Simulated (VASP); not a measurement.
# BeZn5O6 (Pmmm) in VASP: notebook

BeZn5O6 is run at these levels: PBE; tasks: single point.

Everything below comes from runs of VASP 6.6.1. Logs are shortened: lines on timing, memory, paths and dates and some standing lists are left out, and cuts for length are marked.

### Step 1. The cell of the first run

Symmetry: Pmmm, No. 47, orthorhombic system. The conventional cell has a = 2.950 Å, b = 4.293 Å, c = 9.042 Å, α = 90.00°, β = 90.00°, γ = 90.00°. Be (site symmetry mmm) has 6 O at 1.95 to 2.15 Å within 2.6 Å. Zn (site symmetry mm2) has 6 O at 2.15 to 2.22 Å within 2.8 Å. Zn (site symmetry mm2) has 6 O at 2.06 to 2.15 Å within 2.7 Å. Zn (site symmetry mmm) has 6 O at 2.13 to 2.15 Å within 2.8 Å. O (site symmetry mm2) has 6 Zn at 2.13 to 2.15 Å within 2.8 Å. Within 2.6 Å of O (site symmetry mm2) lie 2 Be at 1.95 Å and 4 Zn at 2.15 to 2.22 Å and 1 O at 2.56 Å. Within 2.7 Å of O (site symmetry mmm) lie 4 Zn at 2.06 Å and 2 Be at 2.15 Å. Within 2.8 Å of O (site symmetry mmm) lie 6 Zn at 2.15 to 2.16 Å.

### Step 2. Single point, PBE

Input file INCAR:

```
  PREC = Accurate
  ENCUT = 600
  EDIFF = 1E-6
  ISMEAR = 0
  SIGMA = 0.1
  LREAL = False
  LASPH = True
  NELM = 120
  ALGO = Normal
  ISIF = 2
  LWAVE = False
  LCHARG = False
  GGA = PE
  NBANDS = 61
  GGA_COMPAT = False
```

Input file KPOINTS:

```
Automatic mesh
0
Gamma
  6 4 2
```

Input file POSCAR:

```
BeZn5O6
1.0
    2.9499992165      0.0000000000      0.0000000000
    0.0000000000      4.2930537900      0.0000000000
    0.0000000000      0.0000000000      9.0423622807
Be Zn O
1 5 6
Direct
    0.0000000000      0.0000000000      0.0000000000
    0.0000000000      0.0000000000      0.6746606012
    0.5000000000      0.5000000000      0.8412691245
    0.5000000000      0.5000000000      0.1587308755
    0.0000000000      0.0000000000      0.3253393988
    0.5000000000      0.5000000000      0.5000000000
    0.0000000000      0.5000000000      0.6695978731
    0.5000000000      0.0000000000      0.8584945508
    0.0000000000      0.5000000000      0.0000000000
    0.5000000000      0.0000000000      0.1415054492
    0.0000000000      0.5000000000      0.3304021269
    0.5000000000      0.0000000000      0.5000000000
```

Potentials or basis: VASP PAW PBE potentials, release 64 (Be, Zn, O).

Started as:

```
cat potpaw_PBE.64/Be/POTCAR potpaw_PBE.64/Zn/POTCAR potpaw_PBE.64/O/POTCAR > POTCAR
mpirun -np 1 vasp_std > vasp.out
```

OUTCAR:

```text
PREC = Accurate
   ENCUT = 600
   EDIFF = 1E-6
   ISMEAR = 0
   LREAL = False
   LASPH = True
   NELM = 120
   ISIF = 2
   GGA = PE

 ion  position               nearest neighbor table
   1  0.000  0.000  0.000-   8 1.95  10 1.95   8 1.95  10 1.95   9 2.15   9 2.15
   2  0.000  0.000  0.675-   7 2.15   7 2.15  12 2.16  12 2.16   8 2.22   8 2.22   3 3.01   3 3.01
                             3 3.01   3 3.01   6 3.05   6 3.05   6 3.05   6 3.05
   3  0.500  0.500  0.841-   9 2.06   9 2.06   7 2.14   7 2.14   8 2.15   8 2.15   4 2.87   2 3.01
                             2 3.01   2 3.01   2 3.01
   4  0.500  0.500  0.159-   9 2.06   9 2.06  11 2.14  11 2.14  10 2.15  10 2.15   3 2.87   5 3.01
                             5 3.01   5 3.01   5 3.01
   5  0.000  0.000  0.325-  11 2.15  11 2.15  12 2.16  12 2.16  10 2.22  10 2.22   4 3.01   4 3.01
                             4 3.01   4 3.01   6 3.05   6 3.05   6 3.05   6 3.05
   6  0.500  0.500  0.500-   7 2.13  11 2.13   7 2.13  11 2.13  12 2.15  12 2.15   5 3.05   5 3.05
                             2 3.05   5 3.05   2 3.05   2 3.05   2 3.05   5 3.05
   7  0.000  0.500  0.670-   6 2.13   6 2.13   3 2.14   3 2.14   2 2.15   2 2.15
   8  0.500  0.000  0.858-   1 1.95   1 1.95   3 2.15   3 2.15   2 2.22   2 2.22
   9  0.000  0.500  0.000-   3 2.06   4 2.06   3 2.06   4 2.06   1 2.15   1 2.15
  10  0.500  0.000  0.142-   1 1.95   1 1.95   4 2.15   4 2.15   5 2.22   5 2.22
  11  0.000  0.500  0.330-   6 2.13   6 2.13   4 2.14   4 2.14   5 2.15   5 2.15
  12  0.500  0.000  0.500-   6 2.15   6 2.15   2 2.16   5 2.16   2 2.16   5 2.16

  LATTYP: Found a simple orthorhombic cell.
 ALAT       =     2.9499992165
 B/A-ratio  =     1.4552728577
 C/A-ratio  =     3.0652083669

  Lattice vectors:

 A1 = (   2.9499992165,   0.0000000000,   0.0000000000)
 A2 = (   0.0000000000,   4.2930537900,   0.0000000000)
 A3 = (   0.0000000000,   0.0000000000,   9.0423622807)

Analysis of symmetry for initial positions (statically):
=====================================================================
 Subroutine PRICEL returns:
 Original cell was already a primitive cell.

 Routine SETGRP: Setting up the symmetry group for a
 simple orthorhombic supercell.

 Subroutine GETGRP returns: Found  8 space group operations
 (whereof  8 operations were pure point group operations)
 out of a pool of  8 trial point group operations.

The static configuration has the point symmetry D_2h.

Analysis of symmetry for dynamics (positions and initial velocities):
=====================================================================
 Subroutine PRICEL returns:
 Original cell was already a primitive cell.

 Routine SETGRP: Setting up the symmetry group for a
 simple orthorhombic supercell.

 Subroutine GETGRP returns: Found  8 space group operations
 (whereof  8 operations were pure point group operations)
 out of a pool of  8 trial point group operations.

The dynamic configuration has the point symmetry D_2h.

 Subroutine INISYM returns: Found  8 space group operations
 (whereof  8 operations are pure point group operations),
 and found     1 'primitive' translations

----------------------------------------------------------------------------------------

                                     Primitive cell

  volume of cell :     114.5170

  direct lattice vectors                    reciprocal lattice vectors
     2.949999217  0.000000000  0.000000000     0.338983141  0.000000000  0.000000000
     0.000000000  4.293053790  0.000000000     0.000000000  0.232934421  0.000000000
     0.000000000  0.000000000  9.042362281     0.000000000  0.000000000  0.110590570

  length of vectors
     2.949999217  4.293053790  9.042362281     0.338983141  0.232934421  0.110590570

  position of ions in fractional coordinates (direct lattice)
     0.000000000  0.000000000  0.000000000
     0.000000000  0.000000000  0.674660601
     0.500000000  0.500000000  0.841269125
     0.500000000  0.500000000  0.158730875
     0.000000000  0.000000000  0.325339399
     0.500000000  0.500000000  0.500000000
     0.000000000  0.500000000  0.669597873
     0.500000000  0.000000000  0.858494551
     0.000000000  0.500000000  0.000000000
     0.500000000  0.000000000  0.141505449
     0.000000000  0.500000000  0.330402127
     0.500000000  0.000000000  0.500000000

  ion indices of the primitive-cell ions
   primitive index   ion index
                 1           1
                 2           2
                 3           3
                 4           4
                 5           5
                 6           6
                 7           7
                 8           8
                 9           9
                10          10
                11          11
                12          12

----------------------------------------------------------------------------------------

 KPOINTS: Automatic mesh

Automatic generation of k-mesh.
 Grid dimensions read from file:
 generate k-points for:    6    4    2

 Generating k-lattice:

  Cartesian coordinates                     Fractional coordinates (reciprocal lattice)
     0.056497190  0.000000000  0.000000000     0.166666667  0.000000000  0.000000000
     0.000000000  0.058233605  0.000000000     0.000000000  0.250000000  0.000000000
     0.000000000  0.000000000  0.055295285     0.000000000  0.000000000  0.500000000

  Length of vectors
     0.056497190  0.058233605  0.055295285

  Shift w.r.t. Gamma in fractional coordinates (k-lattice)
     0.000000000  0.000000000  0.000000000

 Subroutine IBZKPT returns following result:
 ===========================================

 Found     24 irreducible k-points:

 Following reciprocal coordinates:
            Coordinates               Weight
  0.000000  0.000000  0.000000      1.000000
  0.166667  0.000000  0.000000      2.000000
  0.333333  0.000000  0.000000      2.000000
  0.500000  0.000000  0.000000      1.000000
  0.000000  0.250000  0.000000      2.000000
  0.166667  0.250000  0.000000      4.000000
[... 16 lines left out ...]
  0.333333  0.500000  0.500000      2.000000
  0.500000  0.500000  0.500000      1.000000
   k-points           NKPTS =     24   k-points in BZ     NKDIM =     24   number of bands    NBANDS=     61
   number of dos      NEDOS =    301   number of ions     NIONS =     12
   total plane-waves  NPLWV =  62208
   dimension x,y,z NGX =    24 NGY =   36 NGZ =   72
   dimension x,y,z NGXF=    48 NGYF=   72 NGZF=  144
   ions per type =               1   5   6
   NGX,Y,Z   is equivalent  to a cutoff of  13.53, 13.94, 13.24 a.u.
   NGXF,Y,Z  is equivalent  to a cutoff of  27.05, 27.88, 26.47 a.u.
 SYSTEM =  unknown system
   PREC   = accura    normal or accurate (medium, high low for compatibility)
   ISTART =      0    job   : 0-new  1-cont  2-samecut
   ICHARG =      2    charge: 1-file 2-atom 10-const
   ISPIN  =      1    spin polarized calculation?
   LNONCOLLINEAR =      F non collinear calculations
   LSORBIT =      F    spin-orbit coupling
   LASPH  =      T    aspherical Exc in radial PAW
   ENCUT  =  600.0 eV  44.10 Ry    6.64 a.u.   5.89  8.57 18.06*2*pi/ulx,y,z
   NELM   =    120;   NELMIN=  2; NELMDL= -5     # of ELM steps
   EDIFF  = 0.1E-05   stopping-criterion for ELM
   LREAL  =      F    real-space projection
   EDIFFG = 0.1E-04   stopping-criterion for IOM
   NSW    =      0    number of steps for IOM
   IBRION =     -1    ionic relax: 0-MD 1-quasi-New 2-CG
   NFREE  =      0    steps in history (QN), initial steepest desc. (CG)
   ISIF   =      2    stress and relaxation
   ISYM   =      2    0-nonsym 1-usesym 2-fastsym
   POTIM  = 0.5000    time-step for ionic-motion
   TEBEG  =    0.0;   TEEND  =   0.0 temperature during run
   PSTRESS=    0.0 pullay stress
   NELECT =      98.0000    total number of electrons
   NUPDOWN=      -1.0000    fix difference up-down
   EMIN   =  10.00;   EMAX   =-10.00  energy-range for DOS
   EFERMI =   0.00;   METHOD = LEGACY
   ISMEAR =     0;   SIGMA  =   0.10  broadening in eV -4-tet -1-fermi 0-gaus
   EFERMI_NEDOS =   21; number of points for ismear=-14 and -15
   IALGO  =     38    algorithm
   IMIX   =      4    mixing-type and parameters
     AMIX     =   0.40;   BMIX     =  1.00
     AMIX_MAG =   1.60;   BMIX_MAG =  1.00
  volume/ion in A,a.u.               =       9.54        64.40
  Fermi-wavevector in a.u.,A,eV,Ry     =   1.554271  2.937147 32.868398  2.415759
  Thomas-Fermi vector in A             =   2.658381
   LORBIT       =      0    0 simple, 1 ext, 2 COOP (PROOUT), +10 PAW based schemes
   GGA     = PE    functional components
   LHFCALC =     F    Hartree Fock is set to
   AEXX    =    0.0000 exact exchange contribution
   IVDW    =     0    specifies the selected vdW correction
   LEPSILON=     F    determine dielectric tensor
   LRPA    =     F    only Hartree local field effects (RPA)
 non-spin polarized calculation
 Gauss-broadening in eV      SIGMA  =   0.10
  energy-cutoff  :      600.00
  volume of cell :      114.52
 maximum number of plane-waves:      3844
 NGX is ok and might be reduce to    24
   NGX = 11   NGY = 17   NGZ = 37

 number of electron      98.0000012 magnetization

 Free energy of the ion-electron system (eV)
  ---------------------------------------------------
  ext. energy  EPLUGINS =         0.00000000
  ---------------------------------------------------
  free energy    TOTEN  =       -55.31970556 eV

  energy without entropy =      -55.31970556  energy(sigma->0) =      -55.31970556

 E-fermi :   3.5391     XC(G=0): -12.0726

 val. band max:        3.1147673541   @ k =   0.0000   0.5000   0.5000
 cond. band min:       4.0143844866   @ k =   0.0000   0.0000   0.0000
 fundamental gap:      0.8996171325
 Fermi energy:         3.5390684679

 k-point     1 :       0.0000    0.0000    0.0000
  band No.  band energies     occupation
      1     -15.7115      2.00000
      2     -15.0685      2.00000
      3     -14.9379      2.00000
      4     -14.2816      2.00000
      5     -14.1342      2.00000
      6     -13.9197      2.00000
[... 1525 lines left out ...]
     60      12.8977      0.00000
     61      13.5243      0.00000

------------------------ aborting loop because EDIFF is reached ----------------------------------------

  FORCE on cell =-STRESS in cart. coord.  units (eV):
  Direction    XX          YY          ZZ          XY          YZ          ZX
  --------------------------------------------------------------------------------------
  -------------------------------------------------------------------------------------
  Total        0.5234792      0.4630784      0.5397413      0.0000000      0.0000000      0.0000000
  in kB        7.3238579      6.4788056      7.5513757      0.0000000      0.0000000      0.0000000
  external PRESSURE =       7.1180131 kB  Pullay stress =       0.0000000 kB

 VOLUME and BASIS-vectors are now :
 -----------------------------------------------------------------------------
  energy-cutoff  :      600.00
  volume of cell :      114.52
      direct lattice vectors                 reciprocal lattice vectors
     2.949999217  0.000000000  0.000000000     0.338983141  0.000000000  0.000000000
     0.000000000  4.293053790  0.000000000     0.000000000  0.232934421  0.000000000
     0.000000000  0.000000000  9.042362281     0.000000000  0.000000000  0.110590570

 POSITION                                       TOTAL-FORCE (eV/Angst)
 -----------------------------------------------------------------------------------
      0.00000      0.00000      0.00000         0.000000      0.000000      0.000000
      0.00000      0.00000      6.10053         0.000000      0.000000      0.017204
      1.47500      2.14653      7.60706         0.000000      0.000000     -0.023321
      1.47500      2.14653      1.43530         0.000000      0.000000      0.023321
      0.00000      0.00000      2.94184         0.000000      0.000000     -0.017204
      1.47500      2.14653      4.52118         0.000000      0.000000      0.000000
      0.00000      2.14653      6.05475         0.000000      0.000000      0.004836
      1.47500      0.00000      7.76282         0.000000      0.000000      0.031149
      0.00000      2.14653      0.00000         0.000000      0.000000      0.000000
      1.47500      0.00000      1.27954         0.000000      0.000000     -0.031149
      0.00000      2.14653      2.98762         0.000000      0.000000     -0.004836
      1.47500      0.00000      4.52118         0.000000      0.000000      0.000000
 -----------------------------------------------------------------------------------
    total drift:                                0.000000     -0.000000     -0.000000

  FREE ENERGIE OF THE ION-ELECTRON SYSTEM (eV)
  ---------------------------------------------------
  free  energy   TOTEN  =       -55.3197055598 eV

  energy  without entropy=      -55.3197055598  energy(sigma->0) =      -55.31970556
```

It took 4.9 min on 1 thread of Oxide Virtual Turin-like, shared host; peak memory 0.28 GiB.

Results:

```
Free energy            : -55.3197 eV
Pressure               : 0.7 GPa
Largest force          : 0.031 eV/Å
Band gap on the k mesh : 0.90 eV (least direct gap 1.09 eV)
```

Forces in eV/Å, atoms in the order of the input:
```
Be   0.000  0.000  0.000
Zn   0.000  0.000  0.017
Zn   0.000  0.000 -0.023
Zn   0.000  0.000  0.023
Zn   0.000  0.000 -0.017
Zn   0.000  0.000  0.000
O    0.000  0.000  0.005
O    0.000  0.000  0.031
O    0.000  0.000  0.000
O    0.000  0.000 -0.031
O    0.000  0.000 -0.005
O    0.000  0.000  0.000
```

A k mesh can miss the band edges.

### Step 3. Single point, PBE

This run uses another cell than the first one, of 11.24 Å³/atom.

Input file INCAR:

```
ALGO = Normal ; EDIFF = 1E-6
ENCUT = 600 ; GGA = PE
GGA_COMPAT = F ; ISIF = 2
ISMEAR = 0 ; LASPH = T
LCHARG = F ; LREAL = F
LWAVE = F ; NBANDS = 61
NELM = 120 ; PREC = Accurate
SIGMA = 0.1
```

Input file KPOINTS:

```
k-points
0
Gamma
  6 4 2
```

Input file POSCAR:

```
BeZn5O6
1.0
    3.1681668500      0.0000000000      0.0000000000
    0.0000000000      4.4804645300      0.0000000000
    0.0000000000      0.0000000000      9.5045005600
Be Zn O
1 5 6
Direct
    0.0000000000      0.0000000000      0.0000000000
    0.0000000000      0.0000000000      0.6666666700
    0.5000000000      0.5000000000      0.8333333300
    0.5000000000      0.5000000000      0.1666666700
    0.0000000000      0.0000000000      0.3333333300
    0.5000000000      0.5000000000      0.5000000000
    0.0000000000      0.5000000000      0.6666666700
    0.5000000000      0.0000000000      0.8333333300
    0.0000000000      0.5000000000      0.0000000000
    0.5000000000      0.0000000000      0.1666666700
    0.0000000000      0.5000000000      0.3333333300
    0.5000000000      0.0000000000      0.5000000000
```

Potentials or basis: VASP PAW PBE potentials, release 64 (Be, Zn, O).

Started as:

```
cat potpaw_PBE.64/Be/POTCAR potpaw_PBE.64/Zn/POTCAR potpaw_PBE.64/O/POTCAR > POTCAR
mpirun -np 1 vasp_std > vasp.out
```

Wall time 7 min (1 thread of Oxide Virtual Turin-like, shared host); peak memory 0.33 GiB.

It converged, with:

| Item | Value |
| --- | --- |
| Free energy | -53.6154 eV |
| Pressure | -18.7 GPa |
| Largest force | 1.203 eV/Å |
| Band gap on the k mesh | 0.41 eV (least direct gap 0.54 eV) |

Forces in eV/Å, atoms in the order of the input:
```
Be   0.000  0.000  0.000
Zn   0.000  0.000  0.045
Zn   0.000  0.000  0.186
Zn   0.000  0.000 -0.186
Zn   0.000  0.000 -0.045
Zn   0.000  0.000  0.000
O    0.000  0.000 -0.022
O    0.000  0.000  1.203
O    0.000  0.000  0.000
O    0.000  0.000 -1.203
O    0.000  0.000  0.022
O    0.000  0.000  0.000
```

Levels at points of the mesh, in eV from the valence-band top:
```
           k point  band 47  band 48  band 49  band 50  band 51  band 52
(0.00, 0.00, 0.00)    -0.73    -0.30    -0.13     0.41     3.66     3.80
(0.50, 0.00, 0.00)    -1.80    -0.38    -0.09     4.23     4.34     4.42
(0.00, 0.50, 0.00)    -0.31    -0.28    -0.23     4.13     4.15     4.60
(0.50, 0.50, 0.00)    -0.23    -0.01     0.00     4.83     4.97     6.23
(0.00, 0.00, 0.50)    -0.60    -0.35    -0.09     1.82     2.00     4.38
(0.50, 0.00, 0.50)    -0.87    -0.81    -0.76     3.64     3.69     5.52
(0.00, 0.50, 0.50)    -0.22    -0.01     0.00     4.30     4.50     4.51
(0.50, 0.50, 0.50)    -0.33    -0.29    -0.25     5.60     5.64     5.91
```

Caveat: the cell stands under tension; semilocal functionals underestimate gaps, and a narrow one can read as zero; forces of over 1 eV/Å act on the atoms, so gaps and moduli don't describe the material at rest.
